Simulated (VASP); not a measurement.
# ReMoS4 (I422) in VASP: relaxation of cell and atoms with PBE

Aim: the relaxation of cell and atoms of ReMoS4 with PBE.

Everything below comes from runs of VASP 6.6.1. Logs are shortened: lines on timing, memory, paths and dates and some standing lists are left out, and cuts for length are marked.

## (1) The cell of the first run

The structure is tetragonal, space group I422 (No. 97). The conventional cell has a = 7.423 Å, b = 7.423 Å, c = 5.866 Å, α = 90.00°, β = 90.00°, γ = 90.00°. Within 3.9 Å of Re (site symmetry 422) lie 2 Mo at 2.93 Å and 8 S at 3.15 Å. Within 3.9 Å of Mo (site symmetry 422) lie 2 Re at 2.93 Å and 8 S at 3.15 Å. Within 4.1 Å of S (site symmetry 2) lie 2 Re at 3.15 Å and 2 Mo at 3.15 Å and 11 S at 3.38 to 3.94 Å.

The cell was generated, and may not be a known phase.

## (2) Relaxation of cell and atoms, PBE, collinear spin

The input, INCAR:

```
  PREC = Accurate
  ENCUT = 600
  EDIFF = 1E-7
  ISMEAR = 0
  SIGMA = 0.15
  LREAL = False
  LASPH = True
  NELM = 200
  ALGO = Normal
  ISIF = 3
  LWAVE = False
  LCHARG = False
  ISPIN = 2
  MAGMOM = 1 1 0 0 0 0
  LORBIT = 11
  LMAXMIX = 4
  GGA = PE
  IBRION = 2
  NSW = 36
  EDIFFG = -0.08
  GGA_COMPAT = False
  NELMIN = 4
```

The input, KPOINTS:

```
Automatic mesh
0
Gamma
  3 3 3
```

The input, POSCAR:

```
ReMoS4
1.0
   -3.7116794900      3.7116794900      2.9330159900
    3.7116794900     -3.7116794900      2.9330159900
    3.7116794900      3.7116794900     -2.9330159900
Re Mo S
1 1 4
Direct
    0.0000000000      0.0000000000      0.0000000000
    0.5000000000      0.5000000000      0.0000000000
    0.4111889900      0.9111889900      0.8223779800
    0.0888110100      0.5888110100      0.1776220200
    0.5888110100      0.4111889900      0.5000000000
    0.9111889900      0.0888110100      0.5000000000
```

Potentials or basis: VASP PAW PBE potentials, release 64 (Re, Mo_sv, S).

Run with:

```
$ cat potpaw_PBE.64/Re/POTCAR potpaw_PBE.64/Mo_sv/POTCAR potpaw_PBE.64/S/POTCAR > POTCAR
$ mpirun -np 1 vasp_std > vasp.out
```

OUTCAR:

```text
PREC = Accurate
   ENCUT = 600
   EDIFF = 1E-7
   ISMEAR = 0
   LREAL = False
   LASPH = True
   NELM = 200
   ISIF = 3
   ISPIN = 2
   LORBIT = 11
   GGA = PE
   IBRION = 2
   NSW = 36
   EDIFFG = -0.08
   NELMIN = 4

 ion  position               nearest neighbor table
   1  0.000  0.000  0.000-   2 2.93   2 2.93
   2  0.500  0.500  0.000-   1 2.93   1 2.93
   3  0.411  0.911  0.822-
   4  0.089  0.589  0.178-
   5  0.589  0.411  0.500-
   6  0.911  0.089  0.500-

  LATTYP: Found a body centered tetragonal cell.
 ALAT       =     7.4233589800
 C/A-ratio  =     0.7902126242

  Lattice vectors:

 A1 = (  -3.7116794900,   3.7116794900,   2.9330159900)
 A2 = (   3.7116794900,  -3.7116794900,   2.9330159900)
 A3 = (   3.7116794900,   3.7116794900,  -2.9330159900)

Analysis of symmetry for initial positions (statically):
=====================================================================
 Subroutine PRICEL returns:
 Original cell was already a primitive cell.

 Routine SETGRP: Setting up the symmetry group for a
 body centered tetragonal supercell.

 Subroutine GETGRP returns: Found  8 space group operations
 (whereof  8 operations were pure point group operations)
 out of a pool of 16 trial point group operations.

The static configuration has the point symmetry D_4 .

Analysis of symmetry for dynamics (positions and initial velocities):
=====================================================================
 Subroutine PRICEL returns:
 Original cell was already a primitive cell.

 Routine SETGRP: Setting up the symmetry group for a
 body centered tetragonal supercell.

 Subroutine GETGRP returns: Found  8 space group operations
 (whereof  8 operations were pure point group operations)
 out of a pool of 16 trial point group operations.

The dynamic configuration has the point symmetry D_4 .

Analysis of structural, dynamic, and magnetic symmetry:
=====================================================================
 Subroutine PRICEL returns:
 Original cell was already a primitive cell.

 Routine SETGRP: Setting up the symmetry group for a
 body centered tetragonal supercell.

 Subroutine GETGRP returns: Found  8 space group operations
 (whereof  8 operations were pure point group operations)
 out of a pool of 16 trial point group operations.

The overall configuration has the point symmetry D_4 .

 Subroutine INISYM returns: Found  8 space group operations
 (whereof  8 operations are pure point group operations),
 and found     1 'primitive' translations

----------------------------------------------------------------------------------------

                                     Primitive cell

  volume of cell :     161.6275

  direct lattice vectors                    reciprocal lattice vectors
    -3.711679490  3.711679490  2.933015990     0.000000000  0.134709907  0.170472988
     3.711679490 -3.711679490  2.933015990     0.134709907  0.000000000  0.170472988
     3.711679490  3.711679490 -2.933015990     0.134709907  0.134709907  0.000000000

  length of vectors
     6.012962005  6.012962005  6.012962005     0.217273558  0.217273558  0.190508578

  position of ions in fractional coordinates (direct lattice)
     0.000000000  0.000000000  0.000000000
     0.500000000  0.500000000  0.000000000
     0.411188990  0.911188990  0.822377980
     0.088811010  0.588811010  0.177622020
     0.588811010  0.411188990  0.500000000
     0.911188990  0.088811010  0.500000000

  ion indices of the primitive-cell ions
   primitive index   ion index
                 1           1
                 2           2
                 3           3
                 4           4
                 5           5
                 6           6

----------------------------------------------------------------------------------------

 KPOINTS: Automatic mesh

Automatic generation of k-mesh.
 Grid dimensions read from file:
 generate k-points for:    3    3    3

 Generating k-lattice:

  Cartesian coordinates                     Fractional coordinates (reciprocal lattice)
     0.000000000  0.044903302  0.056824329     0.333333333  0.000000000 -0.000000000
     0.044903302  0.000000000  0.056824329     0.000000000  0.333333333 -0.000000000
     0.044903302  0.044903302  0.000000000     0.000000000  0.000000000  0.333333333

  Length of vectors
     0.072424519  0.072424519  0.063502859

  Shift w.r.t. Gamma in fractional coordinates (k-lattice)
     0.000000000  0.000000000  0.000000000

 Subroutine IBZKPT returns following result:
 ===========================================

 Found      6 irreducible k-points:

 Following reciprocal coordinates:
            Coordinates               Weight
  0.000000  0.000000  0.000000      1.000000
  0.333333  0.000000  0.000000      8.000000
  0.333333  0.333333  0.000000      8.000000
 -0.333333  0.333333  0.000000      4.000000
 -0.333333  0.333333  0.333333      4.000000
 -0.333333 -0.333333  0.333333      2.000000
   k-points           NKPTS =      6   k-points in BZ     NKDIM =      6   number of bands    NBANDS=     28
   number of dos      NEDOS =    301   number of ions     NIONS =      6
   total plane-waves  NPLWV = 110592
   dimension x,y,z NGX =    48 NGY =   48 NGZ =   48
   dimension x,y,z NGXF=    96 NGYF=   96 NGZF=   96
   ions per type =               1   1   4
   NGX,Y,Z   is equivalent  to a cutoff of  13.27, 13.27, 13.27 a.u.
   NGXF,Y,Z  is equivalent  to a cutoff of  26.54, 26.54, 26.54 a.u.
 SYSTEM =  unknown system
   PREC   = accura    normal or accurate (medium, high low for compatibility)
   ISTART =      0    job   : 0-new  1-cont  2-samecut
   ICHARG =      2    charge: 1-file 2-atom 10-const
   ISPIN  =      2    spin polarized calculation?
   LNONCOLLINEAR =      F non collinear calculations
   LSORBIT =      F    spin-orbit coupling
   LASPH  =      T    aspherical Exc in radial PAW
   ENCUT  =  600.0 eV  44.10 Ry    6.64 a.u.  12.01 12.01 12.01*2*pi/ulx,y,z
   NELM   =    200;   NELMIN=  4; NELMDL= -5     # of ELM steps
   EDIFF  = 0.1E-06   stopping-criterion for ELM
   LREAL  =      F    real-space projection
   EDIFFG = -.8E-01   stopping-criterion for IOM
   NSW    =     36    number of steps for IOM
   IBRION =      2    ionic relax: 0-MD 1-quasi-New 2-CG
   NFREE  =      1    steps in history (QN), initial steepest desc. (CG)
   ISIF   =      3    stress and relaxation
   ISYM   =      2    0-nonsym 1-usesym 2-fastsym
   POTIM  = 0.5000    time-step for ionic-motion
   TEBEG  =    0.0;   TEEND  =   0.0 temperature during run
   PSTRESS=    0.0 pullay stress
   NELECT =      45.0000    total number of electrons
   NUPDOWN=      -1.0000    fix difference up-down
   EMIN   =  10.00;   EMAX   =-10.00  energy-range for DOS
   EFERMI =   0.00;   METHOD = LEGACY
   ISMEAR =     0;   SIGMA  =   0.15  broadening in eV -4-tet -1-fermi 0-gaus
   EFERMI_NEDOS =   21; number of points for ismear=-14 and -15
   IALGO  =     38    algorithm
   IMIX   =      4    mixing-type and parameters
     AMIX     =   0.40;   BMIX     =  1.00
     AMIX_MAG =   1.60;   BMIX_MAG =  1.00
  volume/ion in A,a.u.               =      26.94       181.79
  Fermi-wavevector in a.u.,A,eV,Ry     =   1.068991  2.020099 15.547934  1.142741
  Thomas-Fermi vector in A             =   2.204656
   LORBIT       =     11    0 simple, 1 ext, 2 COOP (PROOUT), +10 PAW based schemes
   GGA     = PE    functional components
   LHFCALC =     F    Hartree Fock is set to
   AEXX    =    0.0000 exact exchange contribution
   IVDW    =     0    specifies the selected vdW correction
   LEPSILON=     F    determine dielectric tensor
   LRPA    =     F    only Hartree local field effects (RPA)
 conjugate gradient relaxation of ions
 spin polarized calculation
 Gauss-broadening in eV      SIGMA  =   0.15
  energy-cutoff  :      600.00
  volume of cell :      161.63
 maximum number of plane-waves:      5412
   NGX = 25   NGY = 25   NGZ = 25

--------------------------------------- Ionic step        1  -------------------------------------------

 number of electron      45.0000004 magnetization       2.8285155

 Free energy of the ion-electron system (eV)
  ---------------------------------------------------
  ext. energy  EPLUGINS =         0.00000000
  ---------------------------------------------------
  free energy    TOTEN  =       -29.96379349 eV

  energy without entropy =      -29.91717428  energy(sigma->0) =      -29.94048389

 E-fermi :   2.4650     XC(G=0):  -9.1701

 val. band max:        2.4476349215   @ k =   0.0000   0.0000   0.0000
 cond. band min:       2.4684897045   @ k =  -0.3333   0.3333   0.0000
 fundamental gap:      0.0208547830
 Fermi energy:         2.4650291394

 spin component 1

 k-point     1 :       0.0000    0.0000    0.0000
  band No.  band energies     occupation
      1     -59.7099      1.00000
      2     -33.8590      1.00000
      3     -33.8590      1.00000
      4     -33.6305      1.00000
      5      -9.6312      1.00000
      6      -8.6944      1.00000
[... 175 lines left out ...]
     27       3.0529      0.00000
     28       3.3712      0.00000
 Fermi energy:         2.4650291394

 spin component 2

 k-point     1 :       0.0000    0.0000    0.0000
  band No.  band energies     occupation
      1     -58.2531      1.00000
      2     -32.2531      1.00000
      3     -32.1321      1.00000
      4     -32.1321      1.00000
      5     -10.1615      1.00000
      6      -9.3124      1.00000
[... 290 lines left out ...]
  FREE ENERGIE OF THE ION-ELECTRON SYSTEM (eV)
  ---------------------------------------------------
  free  energy   TOTEN  =       -38.2918638335 eV

  energy  without entropy=      -38.2299929932  energy(sigma->0) =      -38.26092841

[... ionic steps 4 to 7 ...]

--------------------------------------- Ionic step        8  -------------------------------------------

 number of electron      45.0000000 magnetization      -0.0000023

 number of electron      45.0000000 magnetization       0.0000014

------------------------ aborting loop because EDIFF is reached ----------------------------------------

  FORCE on cell =-STRESS in cart. coord.  units (eV):
  Direction    XX          YY          ZZ          XY          YZ          ZX
  --------------------------------------------------------------------------------------
  -------------------------------------------------------------------------------------
  Total       -0.2221930     -0.2221930     -0.3053596      0.0000000      0.0000000      0.0000000
  in kB       -3.8306380     -3.8306380     -5.2644415      0.0000000      0.0000000      0.0000000
  external PRESSURE =      -4.3085725 kB  Pullay stress =       0.0000000 kB
[... 69 lines left out ...]
--------------------------------------- Ionic step       10  -------------------------------------------

 number of electron      45.0000000 magnetization       0.0000002

 number of electron      45.0000000 magnetization      -0.0000003

 Free energy of the ion-electron system (eV)
  ---------------------------------------------------
  ext. energy  EPLUGINS =         0.00000000
  ---------------------------------------------------
  free energy    TOTEN  =       -38.91275429 eV

  energy without entropy =      -38.84654297  energy(sigma->0) =      -38.87964863

 E-fermi :   9.0816     XC(G=0): -11.8433

 val. band max:        9.0447841072   @ k =   0.3333   0.0000   0.0000
 cond. band min:       9.1769332811   @ k =   0.3333   0.0000   0.0000
 fundamental gap:      0.1321491739
 Fermi energy:         9.0816185321

 spin component 1

 k-point     1 :       0.0000    0.0000    0.0000
  band No.  band energies     occupation
      1     -52.5954      1.00000
      2     -26.7209      1.00000
      3     -26.7190      1.00000
      4     -26.7190      1.00000
      5      -7.2332      1.00000
      6      -4.0993      1.00000
[... 175 lines left out ...]
     27      11.7288      0.00000
     28      11.9014      0.00000
 Fermi energy:         9.0816185321

 spin component 2

 k-point     1 :       0.0000    0.0000    0.0000
  band No.  band energies     occupation
      1     -52.5954      1.00000
      2     -26.7209      1.00000
      3     -26.7190      1.00000
      4     -26.7190      1.00000
      5      -7.2332      1.00000
      6      -4.0993      1.00000
[... 208 lines left out ...]
  FREE ENERGIE OF THE ION-ELECTRON SYSTEM (eV)
  ---------------------------------------------------
  free  energy   TOTEN  =       -38.9127542888 eV

  energy  without entropy=      -38.8465429732  energy(sigma->0) =      -38.87964863

 reached required accuracy - stopping structural energy minimisation

 total charge

# of ion       s       p       d       tot
------------------------------------------
    1        0.484   0.485   4.840   5.808
    2        2.251   6.159   3.940  12.349
    3        1.365   2.270   0.000   3.635
    4        1.365   2.270   0.000   3.635
    5        1.365   2.270   0.000   3.635
    6        1.365   2.270   0.000   3.635
--------------------------------------------------
tot          8.193  15.726   8.779  32.698

 magnetization (x)

# of ion       s       p       d       tot
------------------------------------------
    1       -0.000  -0.000  -0.000  -0.000
    2       -0.000   0.000   0.000   0.000
    3       -0.000  -0.000   0.000  -0.000
    4       -0.000  -0.000   0.000  -0.000
    5       -0.000  -0.000   0.000  -0.000
    6       -0.000  -0.000   0.000  -0.000
--------------------------------------------------
tot         -0.000  -0.000  -0.000  -0.000
```

Wall time 36 min (1 thread of Oxide Virtual Turin-like, shared host); peak memory 0.42 GiB.

What came out:

| Quantity | Value |
| --- | --- |
| Free energy | -38.9128 eV |
| Relaxed volume | 15.45 Å³/atom |
| Relaxed cell | a = 4.939 Å, b = 4.939 Å, c = 4.939 Å, α = 109.50°, β = 109.50°, γ = 109.41° |
| Space group after relaxing (to 0.1 Å) | I422 (No. 97) |
| Energy gained by relaxing | 1491.5 meV/atom |
| Ionic steps | 10 |
| Pressure after relaxing | 0.4 GPa |
| Largest force after relaxing | 0.031 eV/Å |
| Net moment | 0.00 μB per cell |
| Valence electrons inside the program's atomic spheres | Re 5.81; Mo 12.35; S 3.63 |

Forces in eV/Å, atoms in the order of the input:
```
Re   0.000  0.000  0.000
Mo   0.000  0.000  0.000
S   -0.022 -0.022  0.000
S    0.022  0.022  0.000
S   -0.022  0.022  0.000
S    0.022 -0.022  0.000
```

Step by step:
| step | energy change (eV) | largest force (eV/Å) | pressure (GPa) | volume (Å³) |
| --- | --- | --- | --- | --- |
| 1 | 0.0000 | 0.8261 | -19.21 | 161.63 |
| 2 | -8.2466 | 0.6014 | -3.32 | 96.93 |
| 3 | -8.3281 | 0.5011 | 2.15 | 93.28 |
| 4 | -8.8815 | 0.3036 | 0.48 | 92.62 |
| 5 | -8.9300 | 0.1544 | 0.62 | 92.08 |
| 6 | -8.9378 | 0.2162 | 0.43 | 92.27 |
| 7 | -8.9384 | 0.2038 | 0.51 | 92.23 |
| 8 | -8.9459 | 0.1305 | -0.43 | 92.93 |
| 9 | -8.9470 | 0.0922 | -0.88 | 93.32 |
| 10 | -8.9490 | 0.0315 | 0.44 | 92.72 |

Final structure:
```
CELL_PARAMETERS angstrom
-2.85020 2.85020 2.85355
2.85020 -2.85020 2.85355
2.85020 2.85020 -2.85355
ATOMIC_POSITIONS crystal
Re 0.00000 0.00000 0.00000
Mo 0.50000 0.50000 0.00000
S 0.42314 0.92314 0.84627
S 0.07686 0.57686 0.15373
S 0.57686 0.42314 0.50000
S 0.92314 0.07686 0.50000
```

Levels at points of the mesh, in eV from the Fermi level:
Spin up:
```csv
k point,band 19,band 20,band 21,band 22,band 23,band 24,band 25,band 26,band 27,band 28
"(0.00, 0.00, 0.00)",-1.20,-0.88,-0.60,-0.39,-0.39,-0.13,-0.13,1.07,1.07,1.78
```
Spin down:
```tsv
k point	band 21	band 22	band 23	band 24	band 25	band 26
(0.00, 0.00, 0.00)	-0.60	-0.39	-0.39	-0.13	-0.13	1.07
```

Caveat: the k points lie up to 0.52 Å⁻¹ apart in the final cell; the volume moved by over 15 % at a fixed basis, so the end points are rough; spin-orbit coupling is left out, which moves the levels of the heavy elements.
